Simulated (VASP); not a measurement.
# AcP: relaxation of shape and atoms at fixed volume with r2SCAN

Crystal: AcP.

```xyz
2
Lattice="2.2170 1.2800 3.6203 -2.2170 1.2800 3.6203 0.0000 -2.5600 3.6203" Properties=species:S:1:pos:R:3 pbc="T T T"
Ac    0.0000    0.0000    5.4304
P     0.0000    0.0000    0.0000
```

- Program: VASP 6.6.1
- Task: relaxation of shape and atoms at fixed volume
- Functional: r2SCAN
- Potentials or basis: VASP PAW PBE potentials, release 64 (Ac, P)
- Cutoff: 600 eV
- k mesh: 10 × 10 × 10
- Occupations: gaussian, width 0.05 eV
- Spin: no spin polarisation
- Dipole correction: no
- Further INCAR settings: ALGO = Normal; EDIFF = 1e-06; IBRION = 2; EDIFFG = -0.01; NSW = 60; ISIF = 4

```
Pressure after relaxing : 1.3 GPa
Band gap on the k mesh  : 0.35 eV (least direct gap 0.46 eV)
```

Final structure:
```
CELL_PARAMETERS angstrom
2.21700 1.27999 3.62030
-2.21700 1.27999 3.62030
0.00000 -2.55997 3.62030
ATOMIC_POSITIONS crystal
Ac 0.50000 0.50000 0.50000
P 0.00000 0.00000 0.00000
```

Levels at points of the mesh, in eV from the valence-band top:
| k point | band 5 | band 6 | band 7 | band 8 | band 9 | band 10 | band 11 | band 12 |
| --- | --- | --- | --- | --- | --- | --- | --- | --- |
| (0.00, 0.00, 0.00) | -9.52 | 0.00 | 0.00 | 0.00 | 2.35 | 2.35 | 2.35 | 3.42 |
| (0.50, 0.00, 0.00) | -7.85 | -3.14 | -1.62 | -1.62 | 3.89 | 5.41 | 5.43 | 5.43 |
| (0.50, 0.50, 0.00) | -9.10 | -0.64 | -0.11 | -0.11 | 0.35 | 4.79 | 5.43 | 6.18 |

Run time: 82 s on 1 thread of Intel(R) Xeon(R) 6975P-C (Granite Rapids), on a shared host, peak memory 0.26 GiB.

Caveat: the relaxation stopped at its first step, so nothing moved; the PAW data sets were made with another functional, which shifts forces and pressure a little; spin-orbit coupling is left out, which moves the levels of the heavy elements. A k mesh can miss the band edges.
